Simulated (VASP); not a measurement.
# WSe2 in VASP: single point with PBEsol+D3(BJ)

Aim: the single point of WSe2 with PBEsol+D3(BJ).

All numbers are computed with VASP 6.6.1; they aren't measurements. Logs are shortened: lines on timing, memory, paths and dates and some standing lists are left out, and cuts for length are marked.

## 1. The cell of the first run

The cell holds a slab with vacuum, 3 atoms: a = 3.240 Å, b = 3.240 Å, c = 25.190 Å, α = 90.00°, β = 90.00°, γ = 120.00°.

## 2. Single point, PBEsol+D3(BJ)

INCAR reads:

```
ALGO = Normal
DIPOL = 0.5 0.5 0.640
EDIFF = 1E-6
ENCUT = 400
GGA = PS
GGA_COMPAT = F
IDIPOL = 3
ISIF = 2
ISMEAR = 0
IVDW = 12
LASPH = T
LCHARG = T
LDIPOL = T
LELF = T
LREAL = F
LVACPOTAV = T
LVHAR = T
LWAVE = F
NBANDS = 20
NELM = 120
NELMDL = -8
PREC = Accurate
SIGMA = 0.04
```

KPOINTS reads:

```
k-points
0
Gamma
  12 12 1
```

POSCAR reads:

```
WSe2
1.0
    3.2404358122      0.0000000000      0.0000000000
   -1.6202179061      2.8062997327      0.0000000000
    0.0000000000      0.0000000000     25.1902564754
Se W
2 1
Direct
    0.6666666667      0.3333333333      0.5729573180
    0.6666666667      0.3333333333      0.7072214517
    0.3333333333      0.6666666667      0.6405865088
```

Potentials or basis: VASP PAW PBE potentials, release 64 (Se, W_sv).

On the command line:

```console
> cat potpaw_PBE.64/Se/POTCAR potpaw_PBE.64/W_sv/POTCAR > POTCAR
> mpirun -np 1 vasp_std > vasp.out
```

OUTCAR:

```text
EDIFF = 1E-6
   ENCUT = 400
   GGA = PS
   ISIF = 2
   ISMEAR = 0
   IVDW = 12
   LASPH = T
   LREAL = F
   NELM = 120
   NELMDL = -8
   PREC = Accurate
 IVDW          = 12

 ion  position               nearest neighbor table
   1  0.667  0.333  0.573-   3 2.53   3 2.53   3 2.53
   2  0.667  0.333  0.707-   3 2.51   3 2.51   3 2.51
   3  0.333  0.667  0.641-   2 2.51   2 2.51   2 2.51   1 2.53   1 2.53   1 2.53

  LATTYP: Found a hexagonal cell.
 ALAT       =     3.2404358122
 C/A-ratio  =     7.7737248738

  Lattice vectors:

 A1 = (   3.2404358122,   0.0000000000,   0.0000000000)
 A2 = (  -1.6202179061,   2.8062997327,   0.0000000000)
 A3 = (   0.0000000000,   0.0000000000,  25.1902564754)

Analysis of symmetry for initial positions (statically):
=====================================================================
 Subroutine PRICEL returns:
 Original cell was already a primitive cell.

 Routine SETGRP: Setting up the symmetry group for a
 hexagonal supercell.

 Subroutine GETGRP returns: Found  6 space group operations
 (whereof  6 operations were pure point group operations)
 out of a pool of 24 trial point group operations.

The static configuration has the point symmetry C_3v.

Analysis of symmetry for dynamics (positions and initial velocities):
=====================================================================
 Subroutine PRICEL returns:
 Original cell was already a primitive cell.

 Routine SETGRP: Setting up the symmetry group for a
 hexagonal supercell.

 Subroutine GETGRP returns: Found  6 space group operations
 (whereof  6 operations were pure point group operations)
 out of a pool of 24 trial point group operations.

The dynamic configuration has the point symmetry C_3v.

 Subroutine INISYM returns: Found  6 space group operations
 (whereof  6 operations are pure point group operations),
 and found     1 'primitive' translations

----------------------------------------------------------------------------------------

                                     Primitive cell

  volume of cell :     229.0710

  direct lattice vectors                    reciprocal lattice vectors
     3.240435812  0.000000000  0.000000000     0.308600465  0.178170562  0.000000000
    -1.620217906  2.806299733  0.000000000     0.000000000  0.356341124  0.000000000
     0.000000000  0.000000000 25.190256475     0.000000000  0.000000000  0.039697889

  length of vectors
     3.240435812  3.240435812 25.190256475     0.356341124  0.356341124  0.039697889

  position of ions in fractional coordinates (direct lattice)
     0.666666667  0.333333333  0.572957318
     0.666666667  0.333333333  0.707221452
     0.333333333  0.666666667  0.640586509

  ion indices of the primitive-cell ions
   primitive index   ion index
                 1           1
                 2           2
                 3           3

----------------------------------------------------------------------------------------

 KPOINTS: k-points

Automatic generation of k-mesh.
 Grid dimensions read from file:
 generate k-points for:   12   12    1

 Generating k-lattice:

  Cartesian coordinates                     Fractional coordinates (reciprocal lattice)
     0.025716705  0.014847547  0.000000000     0.083333333  0.000000000  0.000000000
     0.000000000  0.029695094  0.000000000     0.000000000  0.083333333  0.000000000
     0.000000000  0.000000000  0.039697889     0.000000000  0.000000000  1.000000000

  Length of vectors
     0.029695094  0.029695094  0.039697889

  Shift w.r.t. Gamma in fractional coordinates (k-lattice)
     0.000000000  0.000000000  0.000000000

 Subroutine IBZKPT returns following result:
 ===========================================

 Found     19 irreducible k-points:

 Following reciprocal coordinates:
            Coordinates               Weight
  0.000000  0.000000  0.000000      1.000000
  0.083333  0.000000  0.000000      6.000000
  0.166667  0.000000  0.000000      6.000000
  0.250000  0.000000  0.000000      6.000000
  0.333333  0.000000  0.000000      6.000000
  0.416667 -0.000000  0.000000      6.000000
[... 11 lines left out ...]
  0.333333  0.250000  0.000000     12.000000
  0.333333  0.333333  0.000000      2.000000
   k-points           NKPTS =     19   k-points in BZ     NKDIM =     19   number of bands    NBANDS=     20
   number of dos      NEDOS =    301   number of ions     NIONS =      3
   total plane-waves  NPLWV =  96768
   dimension x,y,z NGX =    24 NGY =   24 NGZ =  168
   dimension x,y,z NGXF=    48 NGYF=   48 NGZF=  336
   ions per type =               2   1
   NGX,Y,Z   is equivalent  to a cutoff of  12.31, 12.31, 11.09 a.u.
   NGXF,Y,Z  is equivalent  to a cutoff of  24.63, 24.63, 22.17 a.u.
 SYSTEM =  unknown system
   PREC   = accura    normal or accurate (medium, high low for compatibility)
   ISTART =      0    job   : 0-new  1-cont  2-samecut
   ICHARG =      2    charge: 1-file 2-atom 10-const
   ISPIN  =      1    spin polarized calculation?
   LNONCOLLINEAR =      F non collinear calculations
   LSORBIT =      F    spin-orbit coupling
   LASPH  =      T    aspherical Exc in radial PAW
   ENCUT  =  400.0 eV  29.40 Ry    5.42 a.u.   5.28  5.28 41.08*2*pi/ulx,y,z
   NELM   =    120;   NELMIN=  2; NELMDL= -8     # of ELM steps
   EDIFF  = 0.1E-05   stopping-criterion for ELM
   LREAL  =      F    real-space projection
   EDIFFG = 0.1E-04   stopping-criterion for IOM
   NSW    =      0    number of steps for IOM
   IBRION =     -1    ionic relax: 0-MD 1-quasi-New 2-CG
   NFREE  =      0    steps in history (QN), initial steepest desc. (CG)
   ISIF   =      2    stress and relaxation
   ISYM   =      2    0-nonsym 1-usesym 2-fastsym
   POTIM  = 0.5000    time-step for ionic-motion
   TEBEG  =    0.0;   TEEND  =   0.0 temperature during run
   PSTRESS=    0.0 pullay stress
   NELECT =      26.0000    total number of electrons
   NUPDOWN=      -1.0000    fix difference up-down
   EMIN   =  10.00;   EMAX   =-10.00  energy-range for DOS
   EFERMI =   0.00;   METHOD = LEGACY
   ISMEAR =     0;   SIGMA  =   0.04  broadening in eV -4-tet -1-fermi 0-gaus
   EFERMI_NEDOS =   21; number of points for ismear=-14 and -15
   IALGO  =     38    algorithm
   IMIX   =      4    mixing-type and parameters
     AMIX     =   0.40;   BMIX     =  1.00
     AMIX_MAG =   1.60;   BMIX_MAG =  1.00
  volume/ion in A,a.u.               =      76.36       515.28
  Fermi-wavevector in a.u.,A,eV,Ry     =   0.792640  1.497872  8.548241  0.628278
  Thomas-Fermi vector in A             =   1.898418
   LORBIT       =      0    0 simple, 1 ext, 2 COOP (PROOUT), +10 PAW based schemes
   GGA     = PS    functional components
   LHFCALC =     F    Hartree Fock is set to
   AEXX    =    0.0000 exact exchange contribution
   IVDW    =    12    specifies the selected vdW correction
   LEPSILON=     F    determine dielectric tensor
   LRPA    =     F    only Hartree local field effects (RPA)
 non-spin polarized calculation
 Gauss-broadening in eV      SIGMA  =   0.04
  energy-cutoff  :      400.00
  volume of cell :      229.07
 maximum number of plane-waves:      4184
 NGX is ok and might be reduce to    24
   NGX = 11   NGY = 11   NGZ = 83

 dipolmoment           0.000000      0.000000     -0.000071 electrons x Angstroem

 number of electron      26.0000004 magnetization

 dipolmoment           0.000000      0.000000      0.001106 electrons x Angstroem

 Free energy of the ion-electron system (eV)
  ---------------------------------------------------
  ext. energy  EPLUGINS =         0.00000000
  ---------------------------------------------------
  free energy    TOTEN  =       -23.22293003 eV

  energy without entropy =      -23.22293003  energy(sigma->0) =      -23.22293003

 E-fermi :  -2.0154     XC(G=0):  -3.2585

 val. band max:       -2.1947086766   @ k =   0.3333   0.3333   0.0000
 cond. band min:      -0.5840801190   @ k =   0.1667   0.1667   0.0000
 fundamental gap:      1.6106285576
 Fermi energy:        -2.0154378249

 k-point     1 :       0.0000    0.0000    0.0000
  band No.  band energies     occupation
      1     -76.1178      2.00000
      2     -40.4022      2.00000
      3     -40.2174      2.00000
      4     -40.2174      2.00000
      5     -17.1664      2.00000
      6     -15.9002      2.00000
[... 12 lines left out ...]
     19       2.5959      0.00000
     20       2.9720      0.00000

 k-point     2 :       0.0833    0.0000    0.0000
  band No.  band energies     occupation
      1     -76.1169      2.00000
      2     -40.3986      2.00000
      3     -40.2362      2.00000
      4     -40.2218      2.00000
      5     -17.0545      2.00000
      6     -15.8421      2.00000
[... 12 lines left out ...]
     19       2.7402      0.00000
     20       3.1625      0.00000

 k-point     3 :       0.1667    0.0000    0.0000
  band No.  band energies     occupation
      1     -76.1145      2.00000
      2     -40.3889      2.00000
      3     -40.2870      2.00000
      4     -40.2337      2.00000
      5     -16.7328      2.00000
      6     -15.6752      2.00000
[... 12 lines left out ...]
     19       3.1463      0.00000
     20       3.5854      0.00000

 k-point     4 :       0.2500    0.0000    0.0000
  band No.  band energies     occupation
      1     -76.1113      2.00000
      2     -40.3755      2.00000
      3     -40.3557      2.00000
      4     -40.2500      2.00000
      5     -16.2460      2.00000
      6     -15.4250      2.00000
[... 12 lines left out ...]
     19       3.7745      0.00000
     20       4.2056      0.00000

 k-point     5 :       0.3333    0.0000    0.0000
  band No.  band energies     occupation
      1     -76.1080      2.00000
      2     -40.4236      2.00000
      3     -40.3621      2.00000
      4     -40.2661      2.00000
      5     -15.6804      2.00000
      6     -15.1416      2.00000
[... 12 lines left out ...]
     19       4.4836      0.00000
     20       4.5186      0.00000

 k-point     6 :       0.4167   -0.0000    0.0000
  band No.  band energies     occupation
      1     -76.1057      2.00000
      2     -40.4728      2.00000
      3     -40.3523      2.00000
      4     -40.2779      2.00000
      5     -15.1880      2.00000
      6     -14.9052      2.00000
[... 12 lines left out ...]
     19       4.7080      0.00000
     20       4.7832      0.00000

 k-point     7 :       0.5000    0.0000    0.0000
  band No.  band energies     occupation
      1     -76.1048      2.00000
      2     -40.4907      2.00000
      3     -40.3487      2.00000
      4     -40.2822      2.00000
      5     -14.9835      2.00000
      6     -14.8098      2.00000
[... 12 lines left out ...]
     19       4.8658      0.00000
     20       4.9325      0.00000
[... 162 lines left out ...]
 k-point    15 :       0.3333    0.1667    0.0000
  band No.  band energies     occupation
      1     -76.1048      2.00000
      2     -40.4565      2.00000
      3     -40.3487      2.00000
      4     -40.3175      2.00000
      5     -15.0187      2.00000
      6     -14.8057      2.00000
[... 12 lines left out ...]
     19       5.4119      0.00000
     20       5.6730      0.00000

 k-point    16 :       0.4167    0.1667    0.0000
  band No.  band energies     occupation
      1     -76.1040      2.00000
      2     -40.4683      2.00000
      3     -40.3456      2.00000
      4     -40.3249      2.00000
      5     -14.8399      2.00000
      6     -14.7167      2.00000
[... 12 lines left out ...]
     19       5.8370      0.00000
     20       6.1581      0.00000

 k-point    17 :       0.2500    0.2500    0.0000
  band No.  band energies     occupation
      1     -76.1048      2.00000
      2     -40.4403      2.00000
      3     -40.3487      2.00000
      4     -40.3340      2.00000
      5     -15.0302      2.00000
      6     -14.8042      2.00000
[... 12 lines left out ...]
     19       5.2852      0.00000
     20       5.6908      0.00000

 k-point    18 :       0.3333    0.2500    0.0000
  band No.  band energies     occupation
      1     -76.1036      2.00000
      2     -40.4435      2.00000
      3     -40.3616      2.00000
      4     -40.3438      2.00000
      5     -14.7575      2.00000
      6     -14.6597      2.00000
[... 12 lines left out ...]
     19       5.0100      0.00000
     20       6.2699      0.00000

 k-point    19 :       0.3333    0.3333    0.0000
  band No.  band energies     occupation
      1     -76.1032      2.00000
      2     -40.4216      2.00000
      3     -40.3949      2.00000
      4     -40.3420      2.00000
      5     -14.6635      2.00000
      6     -14.5983      2.00000
[... 12 lines left out ...]
     19       4.4250      0.00000
     20       6.5012      0.00000

------------------------ aborting loop because EDIFF is reached ----------------------------------------

 Edisp (eV)   -0.87480

 E8    (eV) :    -0.6101

  FORCE on cell =-STRESS in cart. coord.  units (eV):
  Direction    XX          YY          ZZ          XY          YZ          ZX
  --------------------------------------------------------------------------------------
  -------------------------------------------------------------------------------------
  Total      -0.10327    -0.10327    -0.44307     0.00000     0.00000    -0.00000
  in kB      -0.72228    -0.72228    -3.09891     0.00000     0.00000    -0.00000
  external pressure =       -1.51 kB  Pullay stress =        0.00 kB

 VOLUME and BASIS-vectors are now :
 -----------------------------------------------------------------------------
  energy-cutoff  :      400.00
  volume of cell :      229.07
      direct lattice vectors                 reciprocal lattice vectors
     3.240435812  0.000000000  0.000000000     0.308600465  0.178170562  0.000000000
    -1.620217906  2.806299733  0.000000000     0.000000000  0.356341124  0.000000000
     0.000000000  0.000000000 25.190256475     0.000000000  0.000000000  0.039697889

 POSITION                                       TOTAL-FORCE (eV/Angst)
 -----------------------------------------------------------------------------------
      1.62022      0.93543     14.43294        -0.000000      0.000000      0.307719
      1.62022      0.93543     17.81509         0.000000      0.000000      0.066749
     -0.00000      1.87087     16.13654         0.000000     -0.000000     -0.374468
 -----------------------------------------------------------------------------------
    total drift:                                0.000000     -0.000000      0.000587

  FREE ENERGIE OF THE ION-ELECTRON SYSTEM (eV)
  ---------------------------------------------------
  free  energy   TOTEN  =       -24.0977342378 eV

  energy  without entropy=      -24.0977342378  energy(sigma->0) =      -24.09773424

 vacuum level on the upper side and lower side of the slab         2.912         2.890
```

Run time: 2.7 min. Hardware: 1 thread of Intel Xeon 8481C, shared host; peak memory 0.33 GiB.

Results:

- Free energy: -24.0977 eV
- Largest force: 0.374 eV/Å
- Band gap on the k mesh: 1.61 eV (least direct gap 1.83 eV)
- Dispersion energy per atom: -0.292 eV

Forces in eV/Å, atoms in the order of the input:
```
Se   0.000  0.000  0.308
Se   0.000  0.000  0.067
W    0.000  0.000 -0.374
```

Levels at points of the mesh, in eV from the valence-band top:
```csv
k point,band 9,band 10,band 11,band 12,band 13,band 14,band 15,band 16,band 17,band 18
"(0.00, 0.00, 0.00)",-2.24,-2.24,-1.06,-1.06,-0.55,3.13,3.13,3.31,3.31,4.41
"(0.50, 0.00, 0.00)",-4.28,-2.95,-2.29,-1.06,-0.74,2.66,2.89,3.75,4.53,4.55
```

Caveat: the PAW data sets were made with another functional, which shifts forces and pressure a little; spin-orbit coupling is left out, which moves the levels of the heavy elements.
